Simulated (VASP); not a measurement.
# Ir4Pt3 (P-6m2) in VASP: single point with PBE

Aim: the single point of Ir4Pt3 with PBE.

Program: VASP 6.6.1. These are calculated values, not measurements. Logs are shortened: lines on timing, memory, paths and dates and some standing lists are left out, and cuts for length are marked.

## 1. The cell of the first run

The structure is hexagonal, space group P-6m2 (No. 187). Conventional cell: a = 6.446 Å, b = 6.446 Å, c = 4.888 Å, α = 90.00°, β = 90.00°, γ = 120.00°. Within 3.1 Å of Ir (site symmetry mm2) lie 1 Pt at 2.35 Å and 2 Ir at 2.38 Å. Ir (site symmetry -6m2) has 2 Pt at 2.44 Å within 3.2 Å. Pt (site symmetry -6m2) has 2 Pt at 2.44 Å and 6 Ir at 3.26 Å within 3.3 Å. Within 3.2 Å of Pt (site symmetry -6m2) lie 2 Pt at 2.44 Å. Within 3.1 Å of Pt (site symmetry -6m2) lie 5 Ir at 2.35 to 2.44 Å.

The cell was generated, and may not be a known phase.

## 2. Single point, PBE

INCAR

```
  PREC = Accurate
  ENCUT = 500
  EDIFF = 1E-6
  ISMEAR = 0
  SIGMA = 0.2
  LREAL = False
  LASPH = True
  NELM = 120
  ALGO = Normal
  ISIF = 2
  LWAVE = False
  LCHARG = False
  GGA = PE
  NBANDS = 42
  GGA_COMPAT = False
```

KPOINTS

```
regular mesh
0
Gamma
  3 3 4
```

POSCAR

```
Ir4Pt3
1.0
    6.4457481259      0.0000000000      0.0000000000
   -3.2228740629      5.5821816234      0.0000000000
    0.0000000000      0.0000000000      4.8884129608
Ir Pt
4 3
Direct
    0.4563946331      0.5436053669      0.0000000000
    0.4563946331      0.9127892662      0.0000000000
    0.0872107338      0.5436053669      0.0000000000
    0.6666666667      0.3333333333      0.5000000000
    0.0000000000      0.0000000000      0.0000000000
    0.0000000000      0.0000000000      0.5000000000
    0.6666666667      0.3333333333      0.0000000000
```

Potentials or basis: VASP PAW PBE potentials, release 64 (Ir, Pt).

Run with:

```console
$ cat potpaw_PBE.64/Ir/POTCAR potpaw_PBE.64/Pt/POTCAR > POTCAR
$ mpirun -np 1 vasp_std > vasp.out
```

OUTCAR:

```text
PREC = Accurate
   ENCUT = 500
   EDIFF = 1E-6
   ISMEAR = 0
   LREAL = False
   LASPH = True
   NELM = 120
   ISIF = 2
   GGA = PE

 ion  position               nearest neighbor table
   1  0.456  0.544  0.000-   7 2.35   2 2.38   3 2.38   5 3.26   5 3.26   4 3.39   4 3.39
   2  0.456  0.913  0.000-   7 2.35   1 2.38   3 2.38   5 3.26   5 3.26   4 3.39   4 3.39
   3  0.087  0.544  0.000-   7 2.35   1 2.38   2 2.38   5 3.26   5 3.26   4 3.39   4 3.39
   4  0.667  0.333  0.500-   7 2.44   7 2.44   2 3.39   2 3.39   3 3.39   3 3.39   1 3.39   1 3.39

   5  0.000  0.000  0.000-   6 2.44   6 2.44   3 3.26   3 3.26   2 3.26   1 3.26   2 3.26   1 3.26

   6  0.000  0.000  0.500-   5 2.44   5 2.44
   7  0.667  0.333  0.000-   2 2.35   3 2.35   1 2.35   4 2.44   4 2.44

  LATTYP: Found a hexagonal cell.
 ALAT       =     6.4457481259
 C/A-ratio  =     0.7583934192

  Lattice vectors:

 A1 = (   6.4457481259,   0.0000000000,   0.0000000000)
 A2 = (  -3.2228740629,   5.5821816234,   0.0000000000)
 A3 = (   0.0000000000,   0.0000000000,   4.8884129608)

Analysis of symmetry for initial positions (statically):
=====================================================================
 Subroutine PRICEL returns:
 Original cell was already a primitive cell.

 Routine SETGRP: Setting up the symmetry group for a
 hexagonal supercell.

 Subroutine GETGRP returns: Found 12 space group operations
 (whereof 12 operations were pure point group operations)
 out of a pool of 24 trial point group operations.

The static configuration has the point symmetry D_3h.

Analysis of symmetry for dynamics (positions and initial velocities):
=====================================================================
 Subroutine PRICEL returns:
 Original cell was already a primitive cell.

 Routine SETGRP: Setting up the symmetry group for a
 hexagonal supercell.

 Subroutine GETGRP returns: Found 12 space group operations
 (whereof 12 operations were pure point group operations)
 out of a pool of 24 trial point group operations.

The dynamic configuration has the point symmetry D_3h.

 Subroutine INISYM returns: Found 12 space group operations
 (whereof 12 operations are pure point group operations),
 and found     1 'primitive' translations

----------------------------------------------------------------------------------------

                                     Primitive cell
[... 88 lines left out ...]
   NSW    =      0    number of steps for IOM
   IBRION =     -1    ionic relax: 0-MD 1-quasi-New 2-CG
   NFREE  =      0    steps in history (QN), initial steepest desc. (CG)
   ISIF   =      2    stress and relaxation
   ISYM   =      2    0-nonsym 1-usesym 2-fastsym
   POTIM  = 0.5000    time-step for ionic-motion
   TEBEG  =    0.0;   TEEND  =   0.0 temperature during run
   PSTRESS=    0.0 pullay stress
   NELECT =      66.0000    total number of electrons
   NUPDOWN=      -1.0000    fix difference up-down
   EMIN   =  10.00;   EMAX   =-10.00  energy-range for DOS
   EFERMI =   0.00;   METHOD = LEGACY
   ISMEAR =     0;   SIGMA  =   0.20  broadening in eV -4-tet -1-fermi 0-gaus
   EFERMI_NEDOS =   21; number of points for ismear=-14 and -15
   IALGO  =     38    algorithm
   IMIX   =      4    mixing-type and parameters
     AMIX     =   0.40;   BMIX     =  1.00
     AMIX_MAG =   1.60;   BMIX_MAG =  1.00
  volume/ion in A,a.u.               =      25.13       169.57
  Fermi-wavevector in a.u.,A,eV,Ry     =   1.180795  2.231379 18.970280  1.394276
  Thomas-Fermi vector in A             =   2.317080
   LORBIT       =      0    0 simple, 1 ext, 2 COOP (PROOUT), +10 PAW based schemes
   GGA     = PE    functional components
   LHFCALC =     F    Hartree Fock is set to
   AEXX    =    0.0000 exact exchange contribution
   IVDW    =     0    specifies the selected vdW correction
   LEPSILON=     F    determine dielectric tensor
   LRPA    =     F    only Hartree local field effects (RPA)
 non-spin polarized calculation
 Gauss-broadening in eV      SIGMA  =   0.20
  energy-cutoff  :      500.00
  volume of cell :      175.89
 maximum number of plane-waves:      4494
 NGX is ok and might be reduce to    48

 number of electron      65.9999990 magnetization

 Free energy of the ion-electron system (eV)
  ---------------------------------------------------
  ext. energy  EPLUGINS =         0.00000000
  ---------------------------------------------------
  free energy    TOTEN  =       -38.82355926 eV

  energy without entropy =      -38.52026219  energy(sigma->0) =      -38.67191072

 E-fermi :   3.5879     XC(G=0): -10.2350

 val. band max:        3.5593524441   @ k =   0.3333   0.3333   0.5000
 cond. band min:       3.6034738468   @ k =   0.3333   0.0000   0.0000
 fundamental gap:      0.0441214027
 Fermi energy:         3.5879416888

 k-point     1 :       0.0000    0.0000    0.0000
  band No.  band energies     occupation
      1      -4.5666      2.00000
      2      -3.5710      2.00000
      3      -2.8568      2.00000
      4      -2.0644      2.00000
      5      -2.0644      2.00000
      6      -2.0255      2.00000
[... 394 lines left out ...]
     41       5.8890      0.00000
     42       6.9095      0.00000

------------------------ aborting loop because EDIFF is reached ----------------------------------------

  FORCE on cell =-STRESS in cart. coord.  units (eV):
  Direction    XX          YY          ZZ          XY          YZ          ZX
  --------------------------------------------------------------------------------------
  -------------------------------------------------------------------------------------
  Total       -0.4652929     -0.4652929     -0.0386800     -0.0000000     -0.0000000      0.0000000
  in kB       -4.2383010     -4.2383010     -0.3523316     -0.0000000     -0.0000000      0.0000000
  external PRESSURE =      -2.9429779 kB  Pullay stress =       0.0000000 kB

 VOLUME and BASIS-vectors are now :
 -----------------------------------------------------------------------------
  energy-cutoff  :      500.00
  volume of cell :      175.89
      direct lattice vectors                 reciprocal lattice vectors
     6.445748126  0.000000000  0.000000000     0.155141029  0.089570715  0.000000000
    -3.222874063  5.582181623  0.000000000     0.000000000  0.179141430  0.000000000
     0.000000000  0.000000000  4.888412961     0.000000000  0.000000000  0.204565369

 POSITION                                       TOTAL-FORCE (eV/Angst)
 -----------------------------------------------------------------------------------
      1.18983      3.03450      0.00000         0.063032     -0.036391      0.000000
      0.00000      5.09536      0.00000         0.000000      0.072783      0.000000
     -1.18983      3.03450      0.00000        -0.063032     -0.036391      0.000000
      3.22287      1.86073      2.44421        -0.000000     -0.000000     -0.000000
      0.00000      0.00000      0.00000        -0.000000     -0.000000     -0.000000
      0.00000      0.00000      2.44421        -0.000000      0.000000     -0.000000
      3.22287      1.86073      0.00000        -0.000000      0.000000     -0.000000
 -----------------------------------------------------------------------------------
    total drift:                                0.000001     -0.000000     -0.000000

  FREE ENERGIE OF THE ION-ELECTRON SYSTEM (eV)
  ---------------------------------------------------
  free  energy   TOTEN  =       -38.8235592607 eV

  energy  without entropy=      -38.5202621857  energy(sigma->0) =      -38.67191072
```

OSZICAR:

```text
N       E                     dE             d eps       ncg     rms          rms(c)
DAV:   1     0.544645606321E+03    0.54465E+03   -0.28310E+04   756   0.139E+03
DAV:   2     0.580913751192E+01   -0.53884E+03   -0.50447E+03   764   0.372E+02
DAV:   3    -0.396120096361E+02   -0.45421E+02   -0.40228E+02  1016   0.100E+02
DAV:   4    -0.421964605480E+02   -0.25845E+01   -0.24709E+01   912   0.255E+01
DAV:   5    -0.422771446720E+02   -0.80684E-01   -0.80283E-01   962   0.407E+00    0.248E+01
DAV:   6    -0.402008395310E+02    0.20763E+01   -0.15613E+01  1018   0.253E+01    0.203E+01
DAV:   7    -0.424041033239E+02   -0.22033E+01   -0.28519E+01  1106   0.265E+01    0.208E+01
DAV:   8    -0.397549990692E+02    0.26491E+01   -0.58567E+00  1150   0.237E+01    0.871E+00
DAV:   9    -0.389020327216E+02    0.85297E+00   -0.26855E+00  1002   0.138E+01    0.335E+00
DAV:  10    -0.388615959818E+02    0.40437E-01   -0.50026E-01  1002   0.484E+00    0.213E+00
DAV:  11    -0.388627878642E+02   -0.11919E-02   -0.32790E-01  1088   0.362E+00    0.220E+00
DAV:  12    -0.388270306985E+02    0.35757E-01   -0.12057E-01  1094   0.215E+00    0.710E-01
DAV:  13    -0.388244145862E+02    0.26161E-02   -0.13761E-02   904   0.876E-01    0.331E-01
DAV:  14    -0.388235667898E+02    0.84780E-03   -0.27246E-03   992   0.411E-01    0.110E-01
DAV:  15    -0.388235607465E+02    0.60433E-05   -0.17573E-04   846   0.772E-02    0.305E-02
DAV:  16    -0.388235590504E+02    0.16961E-05   -0.19305E-05   948   0.255E-02    0.118E-02
DAV:  17    -0.388235592607E+02   -0.21034E-06   -0.16729E-06   412   0.977E-03
   1 F= -.38823559E+02 E0= -.38671911E+02  d E =-.303297E+00
```

stdout:

```text
POSCAR found type information on POSCAR IrPt
 POSCAR found :  2 types and       7 ions
 scaLAPACK will be used
 LDA part: xc-table for (Slater+PW92), standard interpolation
 POSCAR, INCAR and KPOINTS ok, starting setup
 FFT: planning ... GRIDC
 FFT: planning ... GRID_SOFT
 FFT: planning ... GRID
 WAVECAR not read
 entering main loop
```

Wall time 2.2 min (1 thread of Intel Xeon 8481C, shared host); peak memory 0.29 GiB.

What came out:

```
Free energy            : -38.8236 eV
Pressure               : -0.3 GPa
Largest force          : 0.073 eV/Å
Band gap on the k mesh : zero (bands 33 and 34 overlap by 0.70 eV)
```

Forces on the atoms (eV/Å):
```
Ir   0.063 -0.036  0.000
Ir   0.000  0.073  0.000
Ir  -0.063 -0.036  0.000
Ir   0.000  0.000  0.000
Pt   0.000  0.000  0.000
Pt   0.000  0.000  0.000
Pt   0.000  0.000  0.000
```

Stress tensor (GPa, compression positive):
```
-0.42  0.00  0.00
 0.00 -0.42  0.00
 0.00  0.00 -0.04
```

Levels at points of the mesh, in eV from the Fermi level:
```
           k point  band 32  band 33  band 34  band 35  band 36  band 37
(0.00, 0.00, 0.00)     0.32     0.32     0.41     0.41     0.43     0.66
(0.00, 0.00, 0.50)    -0.17    -0.16    -0.03    -0.03     0.41     0.41
```

Caveat: the k points lie up to 0.38 Å⁻¹ apart, too coarse for converged energies and pressures of a metal; spin-orbit coupling is left out, which moves the levels of the heavy elements.

The gap in the log of VASP goes by the Fermi energy; the results here count the filled bands.